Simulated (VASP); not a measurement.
Wanted: the native input for a VASP 6.6.1 run.

| Item | Value |
| --- | --- |
| Task | single point |
| Functional | PBE |
| Potentials or basis | VASP PAW PBE potentials, release 64 (Ge_d, B, La) |
| Cutoff | 520 eV |
| k mesh | 5 × 5 × 8 |
| Occupations | methfessel-paxton, width 0.287 eV |
| Spin | no spin polarisation |
| Dipole correction | no |
| Further INCAR settings | ALGO = Normal; EDIFF = 1e-06; NBANDS = 56 |

The structure of LaGe2B2 lies in POSCAR:

```
LaGe2B2
1.0
    6.8484318150      0.0000000000      0.0000000000
    0.0000000000      6.8484318150      0.0000000000
    0.0000000000      0.0000000000      3.9192190347
Ge B La
4 4 2
Direct
    0.1426246471      0.6426246471      0.5000000000
    0.3573753529      0.1426246471      0.5000000000
    0.8573753529      0.3573753529      0.5000000000
    0.6426246471      0.8573753529      0.5000000000
    0.3439775497      0.8439775497      0.5000000000
    0.1560224503      0.3439775497      0.5000000000
    0.6560224503      0.1560224503      0.5000000000
    0.8439775497      0.6560224503      0.5000000000
    0.0000000000      0.0000000000      0.0000000000
    0.5000000000      0.5000000000      0.0000000000
```

These files were run (other wordings do the same):

INCAR

```
PREC = Accurate
ENCUT = 520
EDIFF = 1E-6
ISMEAR = 1
SIGMA = 0.287
LREAL = F
LASPH = T
NELM = 60
ALGO = Normal
ISIF = 2
LWAVE = F
LCHARG = F
GGA = PE
NBANDS = 56
```

KPOINTS

```
regular mesh
0
Gamma
  5 5 8
```

Potentials or basis: VASP PAW PBE potentials, release 64 (Ge_d, B, La).

The run is started by

```console
$ cat potpaw_PBE.64/Ge_d/POTCAR potpaw_PBE.64/B/POTCAR potpaw_PBE.64/La/POTCAR > POTCAR
$ mpirun -np 1 vasp_std > vasp.out
```

It gave:

The pressure is -0.1 GPa and the largest force is 0.016 eV/Å. The band gap on the k mesh is zero (bands 45 and 46 overlap by 1.05 eV).

Caveat: spin-orbit coupling is left out, which moves the levels of the heavy elements.

It took 12 min on 1 thread of Intel Xeon 8481C (shared host), peak memory 0.47 GiB.
